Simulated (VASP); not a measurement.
# CdTe (F-43m) in VASP: notebook

Runs on CdTe. Level: PBE. Tasks: single point.

Program: VASP 6.6.1. These are calculated values, not measurements. Logs are shortened: lines on timing, memory, paths and dates and some standing lists are left out, and cuts for length are marked.

## (1) The cell of the first run

It takes space group F-43m (No. 216, cubic). Conventional cell: a = 6.691 Å, b = 6.691 Å, c = 6.691 Å, α = 90.00°, β = 90.00°, γ = 90.00°. Within 3.8 Å of Cd (site symmetry -43m) lie 4 Te at 2.90 Å. Te (site symmetry -43m) has 4 Cd at 2.90 Å within 3.8 Å.

## (2) Single point, PBE (strain +2.0%)

The input, INCAR:

```
SYSTEM = CdTe
  PREC = Accurate
  ENCUT = 520
  EDIFF = 1E-6
  ISMEAR = 0
  SIGMA = 0.01
  LREAL = .False.
  LASPH = .True.
  NELM = 100
  ALGO = Normal
  ISIF = 2
  LWAVE = .False.
  LCHARG = .False.
  GGA = PE
  NBANDS = 16
```

The input, KPOINTS:

```
regular mesh
0
Gamma
  4 4 4
  0 0 0
```

The input, POSCAR:

```
CdTe
1.0
    0.0000000000      3.3455542185      3.3455542185
    3.3455542185      0.0000000000      3.3455542185
    3.3455542185      3.3455542185      0.0000000000
Cd Te
1 1
Direct
    0.0000000000      0.0000000000      0.0000000000
    0.2500000000      0.2500000000      0.2500000000
```

Potentials or basis: VASP PAW PBE potentials, release 64 (Cd, Te).

Run with:

```sh
cat potpaw_PBE.64/Cd/POTCAR potpaw_PBE.64/Te/POTCAR > POTCAR
mpirun -np 1 vasp_std > vasp.out
```

OUTCAR:

```text
SYSTEM = CdTe
   PREC = Accurate
   ENCUT = 520
   EDIFF = 1E-6
   ISMEAR = 0
   LREAL = .False.
   LASPH = .True.
   NELM = 100
   ISIF = 2
   GGA = PE

 ion  position               nearest neighbor table
   1  0.000  0.000  0.000-   2 2.90   2 2.90   2 2.90   2 2.90
   2  0.250  0.250  0.250-   1 2.90   1 2.90   1 2.90   1 2.90

  LATTYP: Found a face centered cubic cell.
 ALAT       =     6.6911084370

  Lattice vectors:

 A1 = (   0.0000000000,   3.3455542185,   3.3455542185)
 A2 = (   3.3455542185,   0.0000000000,   3.3455542185)
 A3 = (   3.3455542185,   3.3455542185,   0.0000000000)

Analysis of symmetry for initial positions (statically):
=====================================================================
 Subroutine PRICEL returns:
 Original cell was already a primitive cell.

 Routine SETGRP: Setting up the symmetry group for a
 face centered cubic supercell.

 Subroutine GETGRP returns: Found 24 space group operations
 (whereof 24 operations were pure point group operations)
 out of a pool of 48 trial point group operations.

The static configuration has the point symmetry T_d .

Analysis of symmetry for dynamics (positions and initial velocities):
=====================================================================
 Subroutine PRICEL returns:
 Original cell was already a primitive cell.

 Routine SETGRP: Setting up the symmetry group for a
 face centered cubic supercell.

 Subroutine GETGRP returns: Found 24 space group operations
 (whereof 24 operations were pure point group operations)
 out of a pool of 48 trial point group operations.

The dynamic configuration has the point symmetry T_d .

 Subroutine INISYM returns: Found 24 space group operations
 (whereof 24 operations are pure point group operations),
 and found     1 'primitive' translations

----------------------------------------------------------------------------------------

                                     Primitive cell

  volume of cell :      74.8918

  direct lattice vectors                    reciprocal lattice vectors
     0.000000000  3.345554218  3.345554218    -0.149452069  0.149452069  0.149452069
     3.345554218  0.000000000  3.345554218     0.149452069 -0.149452069  0.149452069
     3.345554218  3.345554218  0.000000000     0.149452069  0.149452069 -0.149452069

  length of vectors
     4.731328149  4.731328149  4.731328149     0.258858577  0.258858577  0.258858577

  position of ions in fractional coordinates (direct lattice)
     0.000000000  0.000000000  0.000000000
     0.250000000  0.250000000  0.250000000

  ion indices of the primitive-cell ions
   primitive index   ion index
                 1           1
                 2           2

----------------------------------------------------------------------------------------

 KPOINTS: regular mesh

Automatic generation of k-mesh.
 Grid dimensions read from file:
 generate k-points for:    4    4    4

 Generating k-lattice:

  Cartesian coordinates                     Fractional coordinates (reciprocal lattice)
    -0.037363017  0.037363017  0.037363017     0.250000000  0.000000000  0.000000000
     0.037363017 -0.037363017  0.037363017     0.000000000  0.250000000  0.000000000
     0.037363017  0.037363017 -0.037363017     0.000000000  0.000000000  0.250000000

  Length of vectors
     0.064714644  0.064714644  0.064714644

  Shift w.r.t. Gamma in fractional coordinates (k-lattice)
     0.000000000  0.000000000  0.000000000

 Subroutine IBZKPT returns following result:
 ===========================================

 Found      8 irreducible k-points:

 Following reciprocal coordinates:
            Coordinates               Weight
  0.000000  0.000000  0.000000      1.000000
  0.250000  0.000000  0.000000      8.000000
  0.500000  0.000000  0.000000      4.000000
  0.250000  0.250000  0.000000      6.000000
  0.500000  0.250000  0.000000     24.000000
 -0.250000  0.250000  0.000000     12.000000
  0.500000  0.500000  0.000000      3.000000
 -0.250000  0.500000  0.250000      6.000000
   k-points           NKPTS =      8   k-points in BZ     NKDIM =      8   number of bands    NBANDS=     16
   number of dos      NEDOS =    301   number of ions     NIONS =      2
   total plane-waves  NPLWV =  46656
   dimension x,y,z NGX =    36 NGY =   36 NGZ =   36
   dimension x,y,z NGXF=    72 NGYF=   72 NGZF=   72
   ions per type =               1   1
   NGX,Y,Z   is equivalent  to a cutoff of  12.65, 12.65, 12.65 a.u.
   NGXF,Y,Z  is equivalent  to a cutoff of  25.30, 25.30, 25.30 a.u.
 SYSTEM =  CdTe
   PREC   = accura    normal or accurate (medium, high low for compatibility)
   ISTART =      0    job   : 0-new  1-cont  2-samecut
   ICHARG =      2    charge: 1-file 2-atom 10-const
   ISPIN  =      1    spin polarized calculation?
   LNONCOLLINEAR =      F non collinear calculations
   LSORBIT =      F    spin-orbit coupling
   LASPH  =      T    aspherical Exc in radial PAW
   ENCUT  =  520.0 eV  38.22 Ry    6.18 a.u.   8.80  8.80  8.80*2*pi/ulx,y,z
   NELM   =    100;   NELMIN=  2; NELMDL= -5     # of ELM steps
   EDIFF  = 0.1E-05   stopping-criterion for ELM
   LREAL  =      F    real-space projection
   EDIFFG = 0.1E-04   stopping-criterion for IOM
   NSW    =      0    number of steps for IOM
   IBRION =     -1    ionic relax: 0-MD 1-quasi-New 2-CG
   NFREE  =      0    steps in history (QN), initial steepest desc. (CG)
   ISIF   =      2    stress and relaxation
   ISYM   =      2    0-nonsym 1-usesym 2-fastsym
   POTIM  = 0.5000    time-step for ionic-motion
   TEBEG  =    0.0;   TEEND  =   0.0 temperature during run
   PSTRESS=    0.0 pullay stress
   NELECT =      18.0000    total number of electrons
   NUPDOWN=      -1.0000    fix difference up-down
   EMIN   =  10.00;   EMAX   =-10.00  energy-range for DOS
   EFERMI =   0.00;   METHOD = LEGACY
   ISMEAR =     0;   SIGMA  =   0.01  broadening in eV -4-tet -1-fermi 0-gaus
   EFERMI_NEDOS =   21; number of points for ismear=-14 and -15
   IALGO  =     38    algorithm
   IMIX   =      4    mixing-type and parameters
     AMIX     =   0.40;   BMIX     =  1.00
     AMIX_MAG =   1.60;   BMIX_MAG =  1.00
  volume/ion in A,a.u.               =      37.45       252.70
  Fermi-wavevector in a.u.,A,eV,Ry     =   1.017859  1.923474 14.096137  1.036037
  Thomas-Fermi vector in A             =   2.151284
   LORBIT       =      0    0 simple, 1 ext, 2 COOP (PROOUT), +10 PAW based schemes
   GGA     = PE    functional components
   LHFCALC =     F    Hartree Fock is set to
   AEXX    =    0.0000 exact exchange contribution
   IVDW    =     0    specifies the selected vdW correction
   LEPSILON=     F    determine dielectric tensor
   LRPA    =     F    only Hartree local field effects (RPA)
 non-spin polarized calculation
 Gauss-broadening in eV      SIGMA  =   0.01
  energy-cutoff  :      520.00
  volume of cell :       74.89
 maximum number of plane-waves:      2044
   NGX = 17   NGY = 17   NGZ = 17

 number of electron      17.9999998 magnetization

 Free energy of the ion-electron system (eV)
  ---------------------------------------------------
  ext. energy  EPLUGINS =         0.00000000
  ---------------------------------------------------
  free energy    TOTEN  =        -4.75112894 eV

  energy without entropy =       -4.75112894  energy(sigma->0) =       -4.75112894

 E-fermi :   1.6164     XC(G=0):  -8.1546

 val. band max:        1.5537067014   @ k =   0.0000   0.0000   0.0000
 cond. band min:       2.0255784223   @ k =   0.0000   0.0000   0.0000
 fundamental gap:      0.4718717209
 Fermi energy:         1.6163854439

 k-point     1 :       0.0000    0.0000    0.0000
  band No.  band energies     occupation
      1      -9.1134      2.00000
      2      -6.4828      2.00000
      3      -6.4828      2.00000
      4      -6.4828      2.00000
      5      -6.2887      2.00000
      6      -6.2887      2.00000
[... 8 lines left out ...]
     15      10.7264      0.00000
     16      10.7264      0.00000

 k-point     2 :       0.2500    0.0000    0.0000
  band No.  band energies     occupation
      1      -8.9558      2.00000
      2      -6.4562      2.00000
      3      -6.4562      2.00000
      4      -6.3121      2.00000
      5      -6.2886      2.00000
      6      -6.2886      2.00000
[... 8 lines left out ...]
     15       9.9182      0.00000
     16       9.9182      0.00000

 k-point     3 :       0.5000    0.0000    0.0000
  band No.  band energies     occupation
      1      -8.8017      2.00000
      2      -6.4356      2.00000
      3      -6.4356      2.00000
      4      -6.2817      2.00000
      5      -6.2817      2.00000
      6      -6.0034      2.00000
[... 8 lines left out ...]
     15      11.6090      0.00000
     16      11.6090      0.00000

 k-point     4 :       0.2500    0.2500    0.0000
  band No.  band energies     occupation
      1      -8.9049      2.00000
      2      -6.4255      2.00000
      3      -6.4255      2.00000
      4      -6.3468      2.00000
      5      -6.2771      2.00000
      6      -6.2525      2.00000
[... 8 lines left out ...]
     15      11.2521      0.00000
     16      11.8223      0.00000

 k-point     5 :       0.5000    0.2500    0.0000
  band No.  band energies     occupation
      1      -8.7548      2.00000
      2      -6.4096      2.00000
      3      -6.3976      2.00000
      4      -6.3159      2.00000
      5      -6.2763      2.00000
      6      -5.9553      2.00000
[... 8 lines left out ...]
     15      11.8001      0.00000
     16      12.3217      0.00000

 k-point     6 :      -0.2500    0.2500    0.0000
  band No.  band energies     occupation
      1      -8.8036      2.00000
      2      -6.4237      2.00000
      3      -6.4213      2.00000
      4      -6.2937      2.00000
      5      -6.2920      2.00000
      6      -6.0511      2.00000
[... 8 lines left out ...]
     15      10.7812      0.00000
     16      12.3430      0.00000

 k-point     7 :       0.5000    0.5000    0.0000
  band No.  band energies     occupation
      1      -8.7069      2.00000
      2      -6.3628      2.00000
      3      -6.3628      2.00000
      4      -6.3573      2.00000
      5      -6.2654      2.00000
      6      -5.8923      2.00000
[... 8 lines left out ...]
     15      12.1799      0.00000
     16      12.7879      0.00000

 k-point     8 :      -0.2500    0.5000    0.2500
  band No.  band energies     occupation
      1      -8.7081      2.00000
      2      -6.3933      2.00000
      3      -6.3844      2.00000
      4      -6.3097      2.00000
      5      -6.2863      2.00000
      6      -5.8363      2.00000
[... 8 lines left out ...]
     15      12.2341      0.00000
     16      12.5099      0.00000

------------------------ aborting loop because EDIFF is reached ----------------------------------------

  FORCE on cell =-STRESS in cart. coord.  units (eV):
  Direction    XX          YY          ZZ          XY          YZ          ZX
  --------------------------------------------------------------------------------------
  -------------------------------------------------------------------------------------
  Total       -0.3758126     -0.3758126     -0.3758126     -0.0000000      0.0000000     -0.0000000
  in kB       -8.0398445     -8.0398445     -8.0398445     -0.0000000      0.0000000     -0.0000000
  external PRESSURE =      -8.0398445 kB  Pullay stress =       0.0000000 kB

 VOLUME and BASIS-vectors are now :
 -----------------------------------------------------------------------------
  energy-cutoff  :      520.00
  volume of cell :       74.89
      direct lattice vectors                 reciprocal lattice vectors
     0.000000000  3.345554218  3.345554218    -0.149452069  0.149452069  0.149452069
     3.345554218  0.000000000  3.345554218     0.149452069 -0.149452069  0.149452069
     3.345554218  3.345554218  0.000000000     0.149452069  0.149452069 -0.149452069

 POSITION                                       TOTAL-FORCE (eV/Angst)
 -----------------------------------------------------------------------------------
      0.00000      0.00000      0.00000         0.000000      0.000000      0.000000
      1.67278      1.67278      1.67278        -0.000000     -0.000000     -0.000000
 -----------------------------------------------------------------------------------
    total drift:                               -0.000000     -0.000000     -0.000000

  FREE ENERGIE OF THE ION-ELECTRON SYSTEM (eV)
  ---------------------------------------------------
  free  energy   TOTEN  =        -4.7511289352 eV

  energy  without entropy=       -4.7511289352  energy(sigma->0) =       -4.75112894
```

It took 9.3 s on 1 thread of Intel Xeon Platinum 8375C at 2.90GHz (Ice Lake), shared host; peak memory 0.2 GiB.

What came out:

| Item | Value |
| --- | --- |
| Free energy | -4.7511 eV |
| Pressure | -0.8 GPa |
| Band gap on the k mesh | 0.47 eV |

Levels at points of the mesh, in eV from the valence-band top:
```
           k point  band 6  band 7  band 8  band 9  band 10  band 11  band 12  band 13
(0.00, 0.00, 0.00)   -7.84    0.00    0.00    0.00     0.47     4.63     4.63     4.63
(0.50, 0.00, 0.00)   -7.56   -3.93   -0.65   -0.65     1.70     5.19     5.19     6.94
(0.50, 0.50, 0.00)   -7.45   -3.88   -1.57   -1.57     2.65     2.79     8.35     8.63
```

Caveat: the cell differs from its parent crystal (strain +2.0%); semilocal functionals underestimate gaps, and a narrow one can read as zero; spin-orbit coupling is left out, which moves the levels of the heavy elements.

## (3) Single point, PBE (strain +3.0%)

The input, INCAR:

```
PREC = Accurate
ENCUT = 520
EDIFF = 1E-6
ISMEAR = 0
SIGMA = 0.01
LREAL = F
LASPH = T
NELM = 60
ALGO = Normal
ISIF = 2
LWAVE = F
LCHARG = F
GGA = PE
NBANDS = 16
```

The input, KPOINTS:

```
Automatic mesh
0
Gamma
  4 4 4
```

The input, POSCAR:

```
CdTe
1.0
    0.0000000000      3.3783537697      3.3783537697
    3.3783537697      0.0000000000      3.3783537697
    3.3783537697      3.3783537697      0.0000000000
Cd Te
1 1
Direct
    0.0000000000      0.0000000000      0.0000000000
    0.2500000000      0.2500000000      0.2500000000
```

Potentials or basis: VASP PAW PBE potentials, release 64 (Cd, Te).

Run with:

```sh
cat potpaw_PBE.64/Cd/POTCAR potpaw_PBE.64/Te/POTCAR > POTCAR
mpirun -np 1 vasp_std > vasp.out
```

OUTCAR:

```text
PREC = Accurate
   ENCUT = 520
   EDIFF = 1E-6
   ISMEAR = 0
   LREAL = F
   LASPH = T
   NELM = 60
   ISIF = 2
   GGA = PE

 ion  position               nearest neighbor table
   1  0.000  0.000  0.000-   2 2.93   2 2.93   2 2.93   2 2.93
   2  0.250  0.250  0.250-   1 2.93   1 2.93   1 2.93   1 2.93

  LATTYP: Found a face centered cubic cell.
 ALAT       =     6.7567075394

  Lattice vectors:

 A1 = (   0.0000000000,   3.3783537697,   3.3783537697)
 A2 = (   3.3783537697,   0.0000000000,   3.3783537697)
 A3 = (   3.3783537697,   3.3783537697,   0.0000000000)

Analysis of symmetry for initial positions (statically):
=====================================================================
 Subroutine PRICEL returns:
 Original cell was already a primitive cell.

 Routine SETGRP: Setting up the symmetry group for a
 face centered cubic supercell.

 Subroutine GETGRP returns: Found 24 space group operations
 (whereof 24 operations were pure point group operations)
 out of a pool of 48 trial point group operations.

The static configuration has the point symmetry T_d .

Analysis of symmetry for dynamics (positions and initial velocities):
[... 141 lines left out ...]

 E-fermi :   1.4066     XC(G=0):  -8.0304

 val. band max:        1.3232718839   @ k =   0.0000   0.0000   0.0000
 cond. band min:       1.7110041593   @ k =   0.0000   0.0000   0.0000
 fundamental gap:      0.3877322754
 Fermi energy:         1.4066052545

 k-point     1 :       0.0000    0.0000    0.0000
  band No.  band energies     occupation
      1      -9.2092      2.00000
      2      -6.6457      2.00000
      3      -6.6457      2.00000
      4      -6.6457      2.00000
      5      -6.4685      2.00000
      6      -6.4685      2.00000
[... 129 lines left out ...]
      3      -6.5553      2.00000
      4      -6.4875      2.00000
      5      -6.4658      2.00000
      6      -6.0504      2.00000
[... 8 lines left out ...]
     15      11.8764      0.00000
     16      12.1747      0.00000

------------------------ aborting loop because EDIFF is reached ----------------------------------------

  FORCE on cell =-STRESS in cart. coord.  units (eV):
  Direction    XX          YY          ZZ          XY          YZ          ZX
  --------------------------------------------------------------------------------------
  -------------------------------------------------------------------------------------
  Total       -0.7904495     -0.7904495     -0.7904495     -0.0000000      0.0000000     -0.0000000
  in kB      -16.4225030    -16.4225030    -16.4225030     -0.0000000      0.0000000     -0.0000000
  external PRESSURE =     -16.4225030 kB  Pullay stress =       0.0000000 kB

 VOLUME and BASIS-vectors are now :
 -----------------------------------------------------------------------------
  energy-cutoff  :      520.00
  volume of cell :       77.12
      direct lattice vectors                 reciprocal lattice vectors
     0.000000000  3.378353770  3.378353770    -0.148001078  0.148001078  0.148001078
     3.378353770  0.000000000  3.378353770     0.148001078 -0.148001078  0.148001078
     3.378353770  3.378353770  0.000000000     0.148001078  0.148001078 -0.148001078

 POSITION                                       TOTAL-FORCE (eV/Angst)
 -----------------------------------------------------------------------------------
      0.00000      0.00000      0.00000         0.000000     -0.000000      0.000000
      1.68918      1.68918      1.68918        -0.000000      0.000000     -0.000000
 -----------------------------------------------------------------------------------
    total drift:                               -0.000000     -0.000000     -0.000000

  FREE ENERGIE OF THE ION-ELECTRON SYSTEM (eV)
  ---------------------------------------------------
  free  energy   TOTEN  =        -4.7338328424 eV

  energy  without entropy=       -4.7338328424  energy(sigma->0) =       -4.73383284
```

OSZICAR:

```text
N       E                     dE             d eps       ncg     rms          rms(c)
DAV:   1     0.986954988425E+02    0.98695E+02   -0.79894E+03   256   0.954E+02
DAV:   2    -0.134144766658E+01   -0.10004E+03   -0.94007E+02   312   0.228E+02
DAV:   3    -0.495586895887E+01   -0.36144E+01   -0.36107E+01   296   0.459E+01
DAV:   4    -0.499308112507E+01   -0.37212E-01   -0.37211E-01   424   0.394E+00
DAV:   5    -0.499317529867E+01   -0.94174E-04   -0.94173E-04   304   0.184E-01    0.433E+00
DAV:   6    -0.474867185392E+01    0.24450E+00   -0.39982E-01   312   0.677E+00    0.374E+00
DAV:   7    -0.473200056766E+01    0.16671E-01   -0.10401E-01   264   0.200E+00    0.153E+00
DAV:   8    -0.473325278452E+01   -0.12522E-02   -0.98970E-03   304   0.107E+00    0.437E-01
DAV:   9    -0.473370164621E+01   -0.44886E-03   -0.10338E-03   272   0.297E-01    0.900E-02
DAV:  10    -0.473378199567E+01   -0.80349E-04   -0.11870E-04   344   0.981E-02    0.533E-02
DAV:  11    -0.473383354118E+01   -0.51546E-04   -0.83868E-05   296   0.493E-02    0.320E-02
DAV:  12    -0.473383284239E+01    0.69879E-06   -0.30928E-06   328   0.125E-02
   1 F= -.47338328E+01 E0= -.47338328E+01  d E =-.183194E-33
```

stdout:

```text
POSCAR found type information on POSCAR CdTe
 POSCAR found :  2 types and       2 ions
 scaLAPACK will be used
 LDA part: xc-table for (Slater+PW92), standard interpolation
 POSCAR, INCAR and KPOINTS ok, starting setup
 FFT: planning ... GRIDC
 FFT: planning ... GRID_SOFT
 FFT: planning ... GRID
 WAVECAR not read
 entering main loop
```

It took 10 s on 1 thread of Intel Xeon Platinum 8375C at 2.90GHz (Ice Lake), shared host; peak memory 0.2 GiB.

What came out:

| Property | Result |
| --- | --- |
| Free energy | -4.7338 eV |
| Pressure | -1.6 GPa |
| Band gap on the k mesh | 0.39 eV |

Caveat: the cell differs from its parent crystal (strain +3.0%); semilocal functionals underestimate gaps, and a narrow one can read as zero; spin-orbit coupling is left out, which moves the levels of the heavy elements.

[end of part 1 of 2]
